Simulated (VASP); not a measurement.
# BN (I-4m2) in VASP: notebook

Runs on BN. Level: r2SCAN. Tasks: single point.

All numbers are computed with VASP 6.6.1; they aren't measurements. Logs are shortened: lines on timing, memory, paths and dates and some standing lists are left out, and cuts for length are marked.

### Step 1. The cell of the first run

Symmetry: I-4m2, No. 119, tetragonal system. The conventional cell has a = 2.552 Å, b = 2.552 Å, c = 3.754 Å, α = 90.00°, β = 90.00°, γ = 90.00°. B (site symmetry -4m2) has 4 N at 1.58 Å within 2.1 Å. Within 2.1 Å of N (site symmetry -4m2) lie 4 B at 1.58 Å.

### Step 2. Single point, r2SCAN (uniaxial x strain +4.0%)

POSCAR reads:

```
BN
1.0
    0.0000000000      1.8048254497      1.8048254497
    1.8770184676      0.0000000000      1.8048254497
    1.8770184676      1.8048254497      0.0000000000
B N
1 1
Direct
    0.0000000000      0.0000000000      0.0000000000
    0.2500000000      0.2500000000      0.2500000000
```

INCAR.step1 reads:

```
ALGO = Normal ; EDIFF = 1E-5
ENCUT = 1460 ; GGA = PE
GGA_COMPAT = F ; ISMEAR = 0
LASPH = T ; LCHARG = F
LREAL = F ; LWAVE = T
NBANDS = 11 ; NELM = 120
PREC = Accurate ; SIGMA = 0.01
```

INCAR.step2 reads:

```
ALGO = Normal ; EDIFF = 1E-6
ENCUT = 1460 ; GGA_COMPAT = F
ISIF = 2 ; ISMEAR = 0
ISTART = 1 ; LASPH = T
LCHARG = F ; LMIXTAU = T
LREAL = F ; LWAVE = F
METAGGA = R2SCAN ; NBANDS = 11
NELM = 120 ; PREC = Accurate
SIGMA = 0.01
```

KPOINTS reads:

```
k-points
0
Gamma
  12 12 12
```

Potentials or basis: VASP PAW PBE potentials, release 64 (B_h, N_h).

On the command line:

```sh
$ cat potpaw_PBE.64/B_h/POTCAR potpaw_PBE.64/N_h/POTCAR > POTCAR
$ cp INCAR.step1 INCAR
$ mpirun -np 1 vasp_std > vasp.out
$ cp INCAR.step2 INCAR
$ mpirun -np 1 vasp_std > vasp.out
```

OUTCAR:

```text
EDIFF = 1E-6
   ENCUT = 1460
   ISIF = 2
   ISMEAR = 0
   ISTART = 1
   LASPH = T
   LREAL = F
   METAGGA = R2SCAN
   NELM = 120
   PREC = Accurate

 ion  position               nearest neighbor table
   1  0.000  0.000  0.000-
   2  0.250  0.250  0.250-

  LATTYP: Found a body centered tetragonal cell.
 ALAT       =     2.5524086287
 C/A-ratio  =     1.4707821048

  Lattice vectors:

 A1 = (   1.8770184676,   0.0000000000,   1.8048254497)
 A2 = (   1.8770184676,   0.0000000000,  -1.8048254497)
 A3 = (  -1.8770184676,   1.8048254497,   0.0000000000)

Analysis of symmetry for initial positions (statically):
=====================================================================
 Subroutine PRICEL returns:
 Original cell was already a primitive cell.

 Routine SETGRP: Setting up the symmetry group for a
 body centered tetragonal supercell.

 Subroutine GETGRP returns: Found  8 space group operations
 (whereof  8 operations were pure point group operations)
 out of a pool of 16 trial point group operations.

The static configuration has the point symmetry D_2d.

Analysis of symmetry for dynamics (positions and initial velocities):
=====================================================================
 Subroutine PRICEL returns:
 Original cell was already a primitive cell.

 Routine SETGRP: Setting up the symmetry group for a
 body centered tetragonal supercell.

 Subroutine GETGRP returns: Found  8 space group operations
 (whereof  8 operations were pure point group operations)
 out of a pool of 16 trial point group operations.

The dynamic configuration has the point symmetry D_2d.

 Subroutine INISYM returns: Found  8 space group operations
 (whereof  8 operations are pure point group operations),
 and found     1 'primitive' translations

----------------------------------------------------------------------------------------

                                     Primitive cell

  volume of cell :      12.2284

  direct lattice vectors                    reciprocal lattice vectors
     0.000000000  1.804825450  1.804825450    -0.266379904  0.277035101  0.277035101
     1.877018468  0.000000000  1.804825450     0.266379904 -0.277035101  0.277035101
     1.877018468  1.804825450  0.000000000     0.266379904  0.277035101 -0.277035101

  length of vectors
     2.552408629  2.603957225  2.603957225     0.473766976  0.473766976  0.473766976

  position of ions in fractional coordinates (direct lattice)
     0.000000000  0.000000000  0.000000000
     0.250000000  0.250000000  0.250000000

  ion indices of the primitive-cell ions
   primitive index   ion index
                 1           1
                 2           2

----------------------------------------------------------------------------------------

 KPOINTS: k-points

Automatic generation of k-mesh.
 Grid dimensions read from file:
 generate k-points for:   12   12   12

 Generating k-lattice:

  Cartesian coordinates                     Fractional coordinates (reciprocal lattice)
    -0.022198325  0.023086258  0.023086258     0.083333333  0.000000000  0.000000000
     0.022198325 -0.023086258  0.023086258     0.000000000  0.083333333 -0.000000000
     0.022198325  0.023086258 -0.023086258     0.000000000 -0.000000000  0.083333333

  Length of vectors
     0.039480581  0.039480581  0.039480581

  Shift w.r.t. Gamma in fractional coordinates (k-lattice)
     0.000000000  0.000000000  0.000000000

 Subroutine IBZKPT returns following result:
 ===========================================

 Found    163 irreducible k-points:

 Following reciprocal coordinates:
            Coordinates               Weight
  0.000000  0.000000  0.000000      1.000000
  0.083333 -0.000000 -0.000000      8.000000
  0.166667 -0.000000 -0.000000      8.000000
  0.250000 -0.000000 -0.000000      8.000000
  0.333333  0.000000  0.000000      8.000000
  0.416667 -0.000000 -0.000000      8.000000
[... 16 lines left out ...]
  0.500000  0.166667  0.000000     16.000000
 -0.416667  0.166667 -0.000000     16.000000
 [... further k-points ...]
   k-points           NKPTS =    163   k-points in BZ     NKDIM =    163   number of bands    NBANDS=     11
   number of dos      NEDOS =    301   number of ions     NIONS =      2
   total plane-waves  NPLWV =  32768
   dimension x,y,z NGX =    32 NGY =   32 NGZ =   32
   dimension x,y,z NGXF=    64 NGYF=   64 NGZF=   64
   ions per type =               1   1
   NGX,Y,Z   is equivalent  to a cutoff of  20.84, 20.43, 20.43 a.u.
   NGXF,Y,Z  is equivalent  to a cutoff of  41.69, 40.86, 40.86 a.u.
 SYSTEM =  unknown system
   PREC   = accura    normal or accurate (medium, high low for compatibility)
   ISTART =      1    job   : 0-new  1-cont  2-samecut
   ICHARG =      0    charge: 1-file 2-atom 10-const
   ISPIN  =      1    spin polarized calculation?
   LNONCOLLINEAR =      F non collinear calculations
   LSORBIT =      F    spin-orbit coupling
   LASPH  =      T    aspherical Exc in radial PAW
   ENCUT  = 1460.0 eV 107.31 Ry   10.36 a.u.   7.95  8.11  8.11*2*pi/ulx,y,z
   NELM   =    120;   NELMIN=  2; NELMDL=  0     # of ELM steps
   EDIFF  = 0.1E-05   stopping-criterion for ELM
   LREAL  =      F    real-space projection
   EDIFFG = 0.1E-04   stopping-criterion for IOM
   NSW    =      0    number of steps for IOM
   IBRION =     -1    ionic relax: 0-MD 1-quasi-New 2-CG
   NFREE  =      0    steps in history (QN), initial steepest desc. (CG)
   ISIF   =      2    stress and relaxation
   ISYM   =      2    0-nonsym 1-usesym 2-fastsym
   POTIM  = 0.5000    time-step for ionic-motion
   TEBEG  =    0.0;   TEEND  =   0.0 temperature during run
   PSTRESS=    0.0 pullay stress
   NELECT =       8.0000    total number of electrons
   NUPDOWN=      -1.0000    fix difference up-down
   EMIN   =  10.00;   EMAX   =-10.00  energy-range for DOS
   EFERMI =   0.00;   METHOD = LEGACY
   ISMEAR =     0;   SIGMA  =   0.01  broadening in eV -4-tet -1-fermi 0-gaus
   EFERMI_NEDOS =   21; number of points for ismear=-14 and -15
   IALGO  =     38    algorithm
   IMIX   =      4    mixing-type and parameters
     AMIX     =   0.40;   BMIX     =  1.00
     AMIX_MAG =   1.60;   BMIX_MAG =  1.00
  volume/ion in A,a.u.               =       6.11        41.26
  Fermi-wavevector in a.u.,A,eV,Ry     =   1.421178  2.685637 27.480329  2.019747
  Thomas-Fermi vector in A             =   2.542015
   LORBIT       =      0    0 simple, 1 ext, 2 COOP (PROOUT), +10 PAW based schemes
   METAGGA = R2SCAN    functional components
   LHFCALC =     F    Hartree Fock is set to
   AEXX    =    0.0000 exact exchange contribution
   IVDW    =     0    specifies the selected vdW correction
   LEPSILON=     F    determine dielectric tensor
   LRPA    =     F    only Hartree local field effects (RPA)
 non-spin polarized calculation
 Gauss-broadening in eV      SIGMA  =   0.01
  energy-cutoff  :     1460.00
  volume of cell :       12.23
 maximum number of plane-waves:      1568
   NGX = 15   NGY = 17   NGZ = 17

 number of electron       8.0000000 magnetization

 Free energy of the ion-electron system (eV)
  ---------------------------------------------------
  ext. energy  EPLUGINS =         0.00000000
  ---------------------------------------------------
  free energy    TOTEN  =       -19.15657396 eV

  energy without entropy =      -19.15657396  energy(sigma->0) =      -19.15657396

 E-fermi :   8.6366     XC(G=0): -13.5719

 val. band max:        8.5855336388   @ k =   0.0000   0.0000   0.0000
 cond. band min:      13.1799708315   @ k =   0.5000   0.5000   0.0000
 fundamental gap:      4.5944371927
 Fermi energy:         8.6366378768

 k-point     1 :       0.0000    0.0000    0.0000
  band No.  band energies     occupation
      1     -12.4375      2.00000
      2       8.1738      2.00000
      3       8.5855      2.00000
      4       8.5855      2.00000
      5      17.7434      0.00000
      6      17.7434      0.00000
      7      18.0271      0.00000
      8      18.9031      0.00000
      9      33.9152      0.00000
     10      35.5306      0.00000
     11      36.5334      0.00000

 k-point     2 :       0.0833   -0.0000   -0.0000
  band No.  band energies     occupation
      1     -12.2673      2.00000
      2       7.4729      2.00000
      3       8.1647      2.00000
      4       8.4223      2.00000
      5      17.8607      0.00000
      6      18.0250      0.00000
      7      18.3191      0.00000
      8      19.5445      0.00000
      9      33.5964      0.00000
     10      33.9550      0.00000
     11      35.4425      0.00000

 k-point     3 :       0.1667   -0.0000   -0.0000
  band No.  band energies     occupation
      1     -11.7643      2.00000
      2       5.3759      2.00000
      3       7.6513      2.00000
      4       8.0231      2.00000
      5      18.0498      0.00000
      6      18.7004      0.00000
      7      18.9280      0.00000
      8      21.0266      0.00000
      9      32.3514      0.00000
     10      33.5193      0.00000
     11      33.6932      0.00000

 k-point     4 :       0.2500   -0.0000   -0.0000
  band No.  band energies     occupation
      1     -10.9553      2.00000
      2       2.8783      2.00000
      3       7.0925      2.00000
      4       7.5601      2.00000
      5      18.2095      0.00000
      6      19.3939      0.00000
      7      19.5040      0.00000
      8      22.5203      0.00000
      9      32.1035      0.00000
     10      33.0745      0.00000
     11      33.1300      0.00000

 k-point     5 :       0.3333    0.0000    0.0000
  band No.  band energies     occupation
      1      -9.9124      2.00000
      2       0.4708      2.00000
      3       6.6147      2.00000
      4       7.1646      2.00000
      5      18.3089      0.00000
      6      19.8082      0.00000
      7      19.8166      0.00000
      8      23.6350      0.00000
      9      32.3556      0.00000
     10      33.6833      0.00000
     11      33.7065      0.00000
[... 211 lines left out ...]
 k-point    21 :       0.3333    0.1667    0.0000
  band No.  band energies     occupation
      1     -10.0276      2.00000
      2       2.2151      2.00000
      3       5.5178      2.00000
      4       6.0739      2.00000
      5      16.8718      0.00000
      6      20.9254      0.00000
      7      21.5472      0.00000
      8      22.3043      0.00000
      9      28.8892      0.00000
     10      35.7446      0.00000
     11      37.1287      0.00000

 k-point    22 :       0.4167    0.1667   -0.0000
  band No.  band energies     occupation
      1      -8.9801      2.00000
      2       0.1176      2.00000
      3       5.2197      2.00000
      4       5.5555      2.00000
      5      17.2482      0.00000
      6      21.0570      0.00000
      7      22.1920      0.00000
      8      22.6903      0.00000
      9      29.7710      0.00000
     10      35.5404      0.00000
     11      37.6756      0.00000

 k-point    23 :       0.5000    0.1667    0.0000
  band No.  band energies     occupation
      1      -8.0741      2.00000
      2      -1.3799      2.00000
      3       4.8004      2.00000
      4       5.4582      2.00000
      5      17.5745      0.00000
      6      20.9205      0.00000
      7      22.0628      0.00000
      8      24.0306      0.00000
      9      30.0479      0.00000
     10      35.7180      0.00000
     11      36.9540      0.00000

 k-point    24 :      -0.4167    0.1667   -0.0000
  band No.  band energies     occupation
      1      -7.9416      2.00000
      2      -1.5834      2.00000
      3       4.4224      2.00000
      4       5.7365      2.00000
      5      17.9903      0.00000
      6      20.7171      0.00000
      7      21.7466      0.00000
      8      24.8121      0.00000
      9      30.1785      0.00000
     10      34.6253      0.00000
     11      35.9647      0.00000

 [... further k-points ...]

------------------------ aborting loop because EDIFF is reached ----------------------------------------

  FORCE on cell =-STRESS in cart. coord.  units (eV):
  Direction    XX          YY          ZZ          XY          YZ          ZX
  --------------------------------------------------------------------------------------
  -------------------------------------------------------------------------------------
  Total       -2.4352417     -0.4625279     -0.4625279      0.0000000      0.0000000      0.0000000
  in kB     -319.0683318    -60.6009675    -60.6009675      0.0000000      0.0000000      0.0000000
  external PRESSURE =    -146.7567556 kB  Pullay stress =       0.0000000 kB

 VOLUME and BASIS-vectors are now :
 -----------------------------------------------------------------------------
  energy-cutoff  :     1460.00
  volume of cell :       12.23
      direct lattice vectors                 reciprocal lattice vectors
     0.000000000  1.804825450  1.804825450    -0.266379904  0.277035101  0.277035101
     1.877018468  0.000000000  1.804825450     0.266379904 -0.277035101  0.277035101
     1.877018468  1.804825450  0.000000000     0.266379904  0.277035101 -0.277035101

 POSITION                                       TOTAL-FORCE (eV/Angst)
 -----------------------------------------------------------------------------------
      0.00000      0.00000      0.00000         0.000000     -0.000000     -0.000000
      0.93851      0.90241      0.90241        -0.000000      0.000000      0.000000
 -----------------------------------------------------------------------------------
    total drift:                               -0.000000     -0.000000     -0.000000

  FREE ENERGIE OF THE ION-ELECTRON SYSTEM (eV)
  ---------------------------------------------------
  free  energy   TOTEN  =       -19.1565739593 eV

  energy  without entropy=      -19.1565739593  energy(sigma->0) =      -19.15657396
```

It took 76 s on 1 thread of Intel Xeon 6975P-C (Granite Rapids), shared host; peak memory 0.24 GiB.

Results:

```
Free energy            : -19.1566 eV
Pressure               : -14.7 GPa
Band gap on the k mesh : 4.59 eV (least direct gap 9.16 eV)
```

Levels at points of the mesh, in eV from the valence-band top:
```csv
k point,band 2,band 3,band 4,band 5,band 6,band 7
"(0.00, 0.00, 0.00)",-0.41,0.00,0.00,9.16,9.16,9.44
"(0.50, 0.00, 0.00)",-10.89,-2.39,-1.77,9.76,11.35,11.37
"(0.50, 0.50, 0.00)",-9.03,-5.23,-5.21,4.59,9.17,18.26
"(0.00, 0.50, 0.50)",-9.60,-4.69,-4.69,5.27,10.10,18.51
```

Caveat: the cell differs from its parent crystal (uniaxial x strain +4.0%); the stress differs along the axes, from -32 to -6 GPa; the PAW data sets were made with another functional, which shifts forces and pressure a little. A k mesh can miss the band edges.

### Step 3. Single point, r2SCAN (uniaxial z strain +0.5%)

POSCAR reads:

```
BN
1.0
    0.0000000000      1.8048254497      1.8138495769
    1.8048254497      0.0000000000      1.8138495769
    1.8048254497      1.8048254497      0.0000000000
B N
1 1
Direct
    0.0000000000      0.0000000000      0.0000000000
    0.2500000000      0.2500000000      0.2500000000
```

INCAR.step1 reads:

```
  PREC = Accurate
  ENCUT = 1460
  ISMEAR = 0
  SIGMA = 0.01
  LREAL = False
  LASPH = True
  NELM = 120
  NBANDS = 11
  GGA = PE
  ALGO = Normal
  EDIFF = 1E-5
  LWAVE = True
  LCHARG = False
  GGA_COMPAT = False
```

INCAR.step2 reads:

```
  PREC = Accurate
  ENCUT = 1460
  EDIFF = 1E-6
  ISMEAR = 0
  SIGMA = 0.01
  LREAL = False
  LASPH = True
  NELM = 120
  ALGO = Normal
  ISIF = 2
  LWAVE = False
  LCHARG = False
  METAGGA = R2SCAN
  LMIXTAU = True
  NBANDS = 11
  ISTART = 1
  GGA_COMPAT = False
```

KPOINTS reads:

```
Automatic mesh
0
Gamma
  12 12 12
```

Potentials or basis: VASP PAW PBE potentials, release 64 (B_h, N_h).

On the command line:

```sh
$ cat potpaw_PBE.64/B_h/POTCAR potpaw_PBE.64/N_h/POTCAR > POTCAR
$ cp INCAR.step1 INCAR
$ mpirun -np 1 vasp_std > vasp.out
$ cp INCAR.step2 INCAR
$ mpirun -np 1 vasp_std > vasp.out
```

Run time: 2.2 min. Hardware: 1 thread of Intel Xeon Platinum 8375C at 2.90GHz (Ice Lake), shared host; peak memory 0.24 GiB.

The run converged. Its results:

| Quantity | Value |
| --- | --- |
| Free energy | -19.2032 eV |
| Pressure | -2.4 GPa |
| Band gap on the k mesh | 4.95 eV (least direct gap 9.52 eV) |

Stress tensor (GPa, compression positive):
```
-1.28  0.00  0.00
 0.00 -1.28  0.00
 0.00  0.00 -4.53
```

Levels at points of the mesh, in eV from the valence-band top:
```csv
k point,band 1,band 2,band 3,band 4,band 5,band 6,band 7,band 8,band 9
"(0.00, 0.00, 0.00)",-21.29,-0.05,0.00,0.00,9.52,9.52,9.55,11.04,26.11
"(0.50, 0.00, 0.00)",-17.00,-11.08,-2.07,-1.99,10.75,11.45,11.50,16.39,24.86
"(0.50, 0.50, 0.00)",-15.62,-9.38,-5.05,-5.05,5.03,9.88,19.25,19.25,22.10
"(0.50, 0.00, 0.50)",-15.56,-9.30,-5.13,-5.12,4.95,9.76,19.22,19.30,22.20
```

Caveat: the cell differs from its parent crystal (uniaxial z strain +0.5%); the PAW data sets were made with another functional, which shifts forces and pressure a little. A k mesh can miss the band edges.
